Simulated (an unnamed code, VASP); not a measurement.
## B: VASP beside the unnamed code

```
CELL_PARAMETERS angstrom
2.83081 0.00000 0.00000
-1.41540 2.45155 0.00000
0.00000 0.00000 2.78798
ATOMIC_POSITIONS crystal
B 0.00000 0.00000 0.00000
B 0.33333 0.66667 0.50000
B 0.66667 0.33333 0.50000
```

Alike in both runs: functional LDA; k mesh 11 × 11 × 15; occupations fermi-dirac, width 0.1 eV; no spin polarisation.

The unnamed code relaxed the structure, and its values are those at the end. VASP's run is a single point on that final structure, the one shown.

|  | VASP | unnamed code |
| --- | --- | --- |
| version | VASP 6.6.1 | unnamed code |
| potentials or method | VASP PAW LDA potentials, release 64 (B), cutoff 520 eV | plane waves (420 eV) with PAW, scalar-relativistic |
| valence electrons in the cell | 9 | 9 |

VASP gave:

```
pressure (GPa) : 0.3
```

Q: Which values does the unnamed code return?

A: Pressure (GPa): 0.0.

LDA's correlation is that of Perdew and Zunger in VASP and of Perdew and Wang (1992) in the unnamed code.
